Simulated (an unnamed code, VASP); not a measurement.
Two plane-wave programs on AlAs

File INCAR:

```
PREC     = Accurate       # precision mode
ENCUT    = 500            # plane-wave cutoff, eV
EDIFF    = 1E-6           # SCF threshold, eV
ISMEAR   = 0              # smearing method
SIGMA    = 0.05           # smearing width, eV
LREAL    = F              # projectors in reciprocal space
LASPH    = T              # aspherical terms in the spheres
NELM     = 120            # most SCF steps
ALGO     = Normal         # electronic algorithm
ISIF     = 2              # what is computed and relaxed
LWAVE    = F              # write WAVECAR
LCHARG   = T              # write CHGCAR
GGA      = RP             # functional
LELF     = T              # ELF
LVHAR    = T            
NBANDS   = 11             # bands
GGA_COMPAT= F
```

KPOINTS

```
Automatic mesh
0
Gamma
  8 8 8
```

Contents of POSCAR:

```
AlAs
1.0
    4.0027900700      0.0000000000      0.0000000000
    2.0013950350      3.4665178866      0.0000000000
    2.0013950350      1.1555059622      3.2682644063
As Al
1 1
Direct
    0.7500000000      0.7500000000      0.7500000000
    0.0000000000      0.0000000000      0.0000000000
```

Contents of input.yaml:

```yaml
crystal:
  lattice:
    - [4.00279007, 0.0, 0.0]
    - [2.001395035, 3.4665178866, 0.0]
    - [2.001395035, 1.1555059622, 3.2682644063]
  atoms:
    - { symbol: As, position: [0.75, 0.75, 0.75] }
    - { symbol: Al, position: [0.0, 0.0, 0.0] }
hamiltonian:
  xc: rpbe
  pseudopotentials: { kind: paw }
kpoints:
  mp_grid: { grid: [8, 8, 8] }
scf:
  occupations: { method: gaussian, width: 0.05 }
output:
  forces: true
  stress: true
  eigenvalues: true
  write_density: true
  write_potential: true
  elf: true
  volumetric_format: npy
```

Alike in both runs: task single point; functional RPBE; k mesh 8 × 8 × 8; occupations gaussian, width 0.05 eV; no spin polarisation.

|  | VASP | unnamed code |
| --- | --- | --- |
| version | VASP 6.6.1 | unnamed code |
| potentials or method | VASP PAW PBE potentials, release 64 (As, Al) | unnamed-code PAW |
| plane-wave cutoff (eV) | 500 | 420 |
| valence electrons in the cell | 8 | 18 |

```tsv
	VASP	unnamed code	unnamed code less VASP
gap on the k mesh at the Fermi level (eV)	1.51	1.52	+0.008
least direct gap on the mesh (eV)	2.19	2.19	-0.007
pressure (GPa)	4.3	4.2	-0.08
```

VASP's potentials were made for PBE, not for RPBE. The functional is the same, so the differences come from potentials, cutoffs and numerics. VASP's potentials hold 8 valence electrons a cell and the unnamed code's 18, so a difference there can come from the potentials and not from the codes.

Cost of the runs:

- unnamed code: 2.1 s of wall time on 1 thread of an Intel Xeon at 2.3 GHz, started by `dft run input.yaml --threads 1 --pin off --max-ram 3584MiB --backend cpu --events-out ev --progress --plain --runs-dir out`.

Each time is that of a single run on a host shared with other jobs, which can slow it. A time includes anything else that the run computed. The unnamed code was a development build. These times show the scale of the cost.
